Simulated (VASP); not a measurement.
Here is a VASP 6.6.1 calculation.

INCAR

```
SYSTEM = V
PREC = Accurate ; ENCUT = 500
EDIFF = 1E-6 ; ISMEAR = 0
SIGMA = 0.1 ; LREAL = .FALSE.
LASPH = .TRUE. ; NELM = 200
ALGO = Normal ; ISIF = 2
LWAVE = .FALSE. ; LCHARG = .FALSE.
ISPIN = 2 ; MAGMOM = 1.5
LORBIT = 11 ; LMAXMIX = 4
GGA = PS ; NBANDS = 16
GGA_COMPAT = .FALSE.
```

Contents of KPOINTS:

```
Automatic mesh
0
G
  12 12 12
  0 0 0
```

Contents of POSCAR:

```
V
1.0
   -1.5143500000      1.5143500000      1.5143500000
    1.5143500000     -1.5143500000      1.5143500000
    1.5143500000      1.5143500000     -1.5143500000
V
1
Direct
    0.0000000000      0.0000000000      0.0000000000
```

Potentials or basis: VASP PAW PBE potentials, release 64 (V_sv).

Launch:

```sh
$ cat potpaw_PBE.64/V_sv/POTCAR > POTCAR
$ mpirun -np 1 vasp_std > vasp.out
```

(1) Predict the pressure.

(2) Predict the net moment.

Results:

(1) -12.0 GPa.

(2) 0.00 μB per cell.

Caveat: the cell stands under tension; the moments typed at the start vanished in this run; the PAW data sets were made with another functional, which shifts forces and pressure a little.

Time and hardware: the PBEsol single point behind this took 32 s of wall time on one MPI rank of Intel Xeon 8481C. The host was shared with other jobs.
